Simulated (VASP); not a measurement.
# Rh in VASP: electric field gradients with PBE+U

Aim: the electric field gradients of Rh with PBE+U.

Everything below comes from runs of VASP 6.6.1. Logs are shortened: lines on timing, memory, paths and dates and some standing lists are left out, and cuts for length are marked.

## Step 1: The cell of the first run

The cell holds a slab with vacuum, 1 atom: a = 2.551 Å, b = 2.551 Å, c = 16.000 Å, α = 90.00°, β = 90.00°, γ = 120.00°.

## Step 2: Electric field gradients, PBE+U

File INCAR:

```
SYSTEM = Rh
  PREC = Accurate
  ENCUT = 400
  EDIFF = 1E-8
  ISMEAR = 1
  SIGMA = 0.15
  LREAL = .False.
  LASPH = .True.
  NELM = 200
  ALGO = Normal
  ISIF = 2
  LWAVE = .False.
  LCHARG = .False.
  LMAXMIX = 4
  LDAU = .True.
  LDAUTYPE = 2
  LDAUL = 2
  LDAUU = 6
  LDAUJ = 0
  LDAUPRINT = 1
  LDIPOL = .True.
  IDIPOL = 3
  DIPOL = 0.5 0.5 0.500
  GGA = PE
  LEFG = .True.
  NBANDS = 14
  GGA_COMPAT = .False.
  NELMDL = -8
```

File KPOINTS:

```
Automatic mesh
0
Gamma
  15 15 1
  0 0 0
```

File POSCAR:

```
Rh
1.0
    2.5514810082      0.0000000000      0.0000000000
   -1.2757405041      2.2096473704      0.0000000000
    0.0000000000      0.0000000000     16.0000000000
Rh
1
Direct
    0.0000000000      0.0000000000      0.5000000000
```

Potentials or basis: VASP PAW PBE potentials, release 64 (Rh_pv).

The run is started by

```bash
cat potpaw_PBE.64/Rh_pv/POTCAR > POTCAR
mpirun -np 1 vasp_std > vasp.out
```

OUTCAR:

```text
SYSTEM = Rh
   PREC = Accurate
   ENCUT = 400
   EDIFF = 1E-8
   ISMEAR = 1
   LREAL = .False.
   LASPH = .True.
   NELM = 200
   ISIF = 2
   GGA = PE
   NELMDL = -8

 ion  position               nearest neighbor table
   1  0.000  0.000  0.500-

  LATTYP: Found a hexagonal cell.
 ALAT       =     2.5514810082
 C/A-ratio  =     6.2708677621

  Lattice vectors:

 A1 = (   2.5514810082,   0.0000000000,   0.0000000000)
 A2 = (  -1.2757405041,   2.2096473704,   0.0000000000)
 A3 = (   0.0000000000,   0.0000000000,  16.0000000000)

Analysis of symmetry for initial positions (statically):
=====================================================================
 Subroutine PRICEL returns:
 Original cell was already a primitive cell.

 Routine SETGRP: Setting up the symmetry group for a
 hexagonal supercell.

 Subroutine GETGRP returns: Found 24 space group operations
 (whereof 24 operations were pure point group operations)
 out of a pool of 24 trial point group operations.

The static configuration has the point symmetry D_6h.

Analysis of symmetry for dynamics (positions and initial velocities):
=====================================================================
 Subroutine PRICEL returns:
 Original cell was already a primitive cell.

 Routine SETGRP: Setting up the symmetry group for a
 hexagonal supercell.

 Subroutine GETGRP returns: Found 24 space group operations
 (whereof 24 operations were pure point group operations)
 out of a pool of 24 trial point group operations.

The dynamic configuration has the point symmetry D_6h.

 Subroutine INISYM returns: Found 24 space group operations
 (whereof 24 operations are pure point group operations),
 and found     1 'primitive' translations

----------------------------------------------------------------------------------------

                                     Primitive cell

  volume of cell :      90.2060

  direct lattice vectors                    reciprocal lattice vectors
     2.551481008  0.000000000  0.000000000     0.391929235  0.226280449  0.000000000
    -1.275740504  2.209647370  0.000000000     0.000000000  0.452560899  0.000000000
     0.000000000  0.000000000 16.000000000     0.000000000  0.000000000  0.062500000

  length of vectors
     2.551481008  2.551481008 16.000000000     0.452560899  0.452560899  0.062500000

  position of ions in fractional coordinates (direct lattice)
     0.000000000  0.000000000  0.500000000

  ion indices of the primitive-cell ions
   primitive index   ion index
                 1           1

----------------------------------------------------------------------------------------

 KPOINTS: Automatic mesh

Automatic generation of k-mesh.
 Grid dimensions read from file:
 generate k-points for:   15   15    1

 Generating k-lattice:

  Cartesian coordinates                     Fractional coordinates (reciprocal lattice)
     0.026128616  0.015085363  0.000000000     0.066666667  0.000000000  0.000000000
     0.000000000  0.030170727  0.000000000     0.000000000  0.066666667  0.000000000
     0.000000000  0.000000000  0.062500000     0.000000000  0.000000000  1.000000000

  Length of vectors
     0.030170727  0.030170727  0.062500000

  Shift w.r.t. Gamma in fractional coordinates (k-lattice)
     0.000000000  0.000000000  0.000000000

 Subroutine IBZKPT returns following result:
[... 89 lines left out ...]
 NGX is ok and might be reduce to    18
   NGX =  9   NGY =  9   NGZ = 53

 dipolmoment           0.000000      0.000000     -0.000000 electrons x Angstroem

atom =   1  type =  1  l = 2

 onsite density matrix

spin component  1

  0.7336 -0.0000 -0.0000 -0.0000  0.0000
 -0.0000  0.6474 -0.0000 -0.0000  0.0000
 -0.0000 -0.0000  0.9181  0.0000  0.0000
 -0.0000 -0.0000  0.0000  0.6474  0.0000
  0.0000  0.0000  0.0000  0.0000  0.7336

spin component  2

  0.7336 -0.0000 -0.0000 -0.0000  0.0000
 -0.0000  0.6474 -0.0000 -0.0000  0.0000
 -0.0000 -0.0000  0.9181  0.0000  0.0000
 -0.0000 -0.0000  0.0000  0.6474  0.0000
  0.0000  0.0000  0.0000  0.0000  0.7336

 occupancies and eigenvectors

  o =  0.6474  v =  0.0000  0.0000 -0.0000 -1.0000 -0.0000  0.0000  0.0000  0.0000  0.0000  0.0000      0.0000  0.0000  0.0000  0.0000  0.0000  0.0000  0.0000  0.0000  0.0000  0.0000
  o =  0.6474  v =  0.0000  0.0000  0.0000  0.0000  0.0000  0.0000  0.0000 -0.0000 -1.0000 -0.0000      0.0000  0.0000  0.0000  0.0000  0.0000  0.0000  0.0000  0.0000  0.0000  0.0000
  o =  0.6474  v =  0.0000  1.0000 -0.0000  0.0000 -0.0000  0.0000  0.0000  0.0000  0.0000  0.0000      0.0000  0.0000  0.0000  0.0000  0.0000  0.0000  0.0000  0.0000  0.0000  0.0000
  o =  0.6474  v =  0.0000  0.0000  0.0000  0.0000  0.0000  0.0000  1.0000 -0.0000  0.0000 -0.0000      0.0000  0.0000  0.0000  0.0000  0.0000  0.0000  0.0000  0.0000  0.0000  0.0000
  o =  0.7336  v =  0.0000  0.0000 -0.0000  0.0000  1.0000  0.0000  0.0000  0.0000  0.0000  0.0000      0.0000  0.0000  0.0000  0.0000  0.0000  0.0000  0.0000  0.0000  0.0000  0.0000
  o =  0.7336  v =  0.0000  0.0000  0.0000  0.0000  0.0000  0.0000  0.0000 -0.0000  0.0000  1.0000      0.0000  0.0000  0.0000  0.0000  0.0000  0.0000  0.0000  0.0000  0.0000  0.0000
  o =  0.7336  v =  0.0000  0.0000  0.0000  0.0000  0.0000  1.0000  0.0000  0.0000  0.0000  0.0000      0.0000  0.0000  0.0000  0.0000  0.0000  0.0000  0.0000  0.0000  0.0000  0.0000
  o =  0.7336  v =  1.0000  0.0000  0.0000  0.0000  0.0000  0.0000  0.0000  0.0000  0.0000  0.0000      0.0000  0.0000  0.0000  0.0000  0.0000  0.0000  0.0000  0.0000  0.0000  0.0000
  o =  0.9181  v =  0.0000  0.0000  1.0000  0.0000  0.0000  0.0000  0.0000  0.0000  0.0000  0.0000      0.0000  0.0000  0.0000  0.0000  0.0000  0.0000  0.0000  0.0000  0.0000  0.0000
  o =  0.9181  v =  0.0000  0.0000  0.0000  0.0000  0.0000  0.0000  0.0000  1.0000  0.0000  0.0000      0.0000  0.0000  0.0000  0.0000  0.0000  0.0000  0.0000  0.0000  0.0000  0.0000

 number of electron      15.0000002 magnetization

 dipolmoment           0.000000      0.000000      0.000000 electrons x Angstroem

 Free energy of the ion-electron system (eV)
  ---------------------------------------------------
  ext. energy  EPLUGINS =         0.00000000
  ---------------------------------------------------
  free energy    TOTEN  =         0.18607254 eV

  energy without entropy =        0.18377117  energy(sigma->0) =        0.18530542

 E-fermi :  -3.5426     XC(G=0):  -3.1795

 val. band max:       -3.6303381674   @ k =   0.4000   0.0667   0.0000
 cond. band min:      -3.5241311484   @ k =   0.3333   0.0667   0.0000
 fundamental gap:      0.1062070190
 Fermi energy:        -3.5425749877

 k-point     1 :       0.0000    0.0000    0.0000
  band No.  band energies     occupation
      1     -48.1807      2.00000
      2     -48.0890      2.00000
      3     -48.0890      2.00000
      4      -9.4942      2.00000
      5      -6.1442      2.00000
      6      -6.1442      2.00000
      7      -5.5909      2.00000
      8      -2.7384     -0.00000
      9      -2.7384     -0.00000
     10      -1.4215     -0.00000
     11       2.2630      0.00000
     12       2.9964      0.00000
     13       3.4263      0.00000
     14       5.4990      0.00000
[... 377 lines left out ...]
      1     -48.9251      2.00000
      2     -48.5255      2.00000
      3     -48.0325      2.00000
      4      -7.7910      2.00000
      5      -6.3302      2.00000
      6      -4.8455      2.00000
      7      -4.5826      2.00000
      8      -4.3453      2.00000
      9       4.1946      0.00000
     10       6.6029      0.00000
     11       7.6024      0.00000
     12       9.5378      0.00000
     13      10.5701      0.00000
     14      11.0078      0.00000

 [... further k-points ...]

------------------------ aborting loop because EDIFF is reached ----------------------------------------

 vacuum level on the upper side and lower side of the slab       (xc-potential included)        -0.118        -0.118

  FORCE on cell =-STRESS in cart. coord.  units (eV):
  Direction    XX          YY          ZZ          XY          YZ          ZX
  --------------------------------------------------------------------------------------
  -------------------------------------------------------------------------------------
  Total       -1.1836610     -1.1836610     -0.1200461     -0.0000000      0.0000000     -0.0000000
  in kB      -21.0233847    -21.0233847     -2.1321779     -0.0000000      0.0000000     -0.0000000
  external PRESSURE =     -14.7263158 kB  Pullay stress =       0.0000000 kB

 VOLUME and BASIS-vectors are now :
 -----------------------------------------------------------------------------
  energy-cutoff  :      400.00
  volume of cell :       90.21
      direct lattice vectors                 reciprocal lattice vectors
     2.551481008  0.000000000  0.000000000     0.391929235  0.226280449  0.000000000
    -1.275740504  2.209647370  0.000000000     0.000000000  0.452560899  0.000000000
     0.000000000  0.000000000 16.000000000     0.000000000  0.000000000  0.062500000

 POSITION                                       TOTAL-FORCE (eV/Angst)
 -----------------------------------------------------------------------------------
      0.00000      0.00000      8.00000         0.000000      0.000000      0.000000
 -----------------------------------------------------------------------------------
    total drift:                                0.000000      0.000000      0.000000

  FREE ENERGIE OF THE ION-ELECTRON SYSTEM (eV)
  ---------------------------------------------------
  free  energy   TOTEN  =         0.1860725380 eV

  energy  without entropy=        0.1837711736  energy(sigma->0) =        0.18530542

 Electric field gradients (V/A^2)
---------------------------------------------------------------------
 ion       V_xx      V_yy      V_zz      V_xy      V_xz      V_yz
---------------------------------------------------------------------
   1      -0.643    -0.642     1.286     0.001    -0.000    -0.000
---------------------------------------------------------------------

 Electric field gradients after diagonalization (V/A^2)
 (convention: |V_zz| > |V_xx| > |V_yy|)
----------------------------------------------------------------------
 ion       V_xx      V_yy      V_zz     asymmetry (V_yy - V_xx)/ V_zz
----------------------------------------------------------------------
   1      -0.644    -0.642     1.286       0.001
----------------------------------------------------------------------

           NMR quadrupolar parameters

 Cq : quadrupolar parameter    Cq=e*Q*V_zz/h
 eta: asymmetry parameters     (V_yy - V_xx)/ V_zz
 Q  : nuclear electric quadrupole moment in mb (millibarn)
----------------------------------------------------------------------
 ion       Cq(MHz)       eta       Q (mb)
----------------------------------------------------------------------
   1       0.003       0.001       1.000
----------------------------------------------------------------------

 vacuum level on the upper side and lower side of the slab         2.514         2.514
```

Wall time 40 s (1 thread of Intel Xeon 8481C, shared host); peak memory 0.18 GiB.

What came out:

```
Free energy                             : 0.1861 eV
Band gap on the k mesh                  : zero (an odd number of electrons rules out a gap without spin polarisation)
Largest electric field gradient by atom : Rh +1.3 V/Å²
```

Levels at points of the mesh, in eV from the Fermi level:
```
           k point  band 5  band 6  band 7  band 8  band 9  band 10  band 11  band 12
(0.00, 0.00, 0.00)   -2.60   -2.60   -2.05    0.80    0.80     2.12     5.81     6.54
```

Electric field gradients, principal values (V/Å²):
```tsv
atom	least	middle	greatest (by size)
1 Rh	-0.642	-0.644	1.286
```

Eigenvalues of the final occupation matrices:
```
    site  spin  trace               eigenvalues
site 1 d     1   3.68  0.65 0.65 0.73 0.73 0.92
site 1 d     2   3.68  0.65 0.65 0.73 0.73 0.92
```

Caveat: without QUAD_EFG the Cq values of the log hold for a quadrupole moment of 1 mb, not for the nuclei; U without spin polarisation on a metal has little footing; the U is typed as a test and isn't derived for this compound.

The gap in the log of VASP goes by the Fermi energy; the results here count the filled bands.